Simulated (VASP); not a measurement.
A run of VASP 6.6.1:

Contents of INCAR:

```
SYSTEM = Au
ALGO = Normal
EDIFF = 1E-6
ENCUT = 500
GGA = PE
GGA_COMPAT = .False.
ISIF = 2
ISMEAR = -1
LASPH = .True.
LCHARG = .False.
LREAL = .False.
LWAVE = .False.
NBANDS = 12
NELM = 120
PREC = Accurate
SIGMA = 0.15
```

File KPOINTS:

```
k-points
0
Gamma
  20 20 20
  0 0 0
```

File POSCAR:

```
Au
1.0
    0.0000000000      2.0791539748      2.0791539748
    2.0791539748      0.0000000000      2.0791539748
    2.0791539748      2.0791539748      0.0000000000
Au
1
Direct
    0.0000000000      0.0000000000      0.0000000000
```

Potentials or basis: VASP PAW PBE potentials, release 64 (Au).

The run is started by

```console
$ cat potpaw_PBE.64/Au/POTCAR > POTCAR
$ mpirun -np 1 vasp_std > vasp.out
```

Hardware: 1 thread of Intel Xeon 8481C, on a shared host.

Problem. Estimate the wall time of this run.

Solution. It took 64 s on 1 thread of Intel Xeon 8481C (shared host), peak memory 0.18 GiB. Counts: scf iterations 11, k points 256.
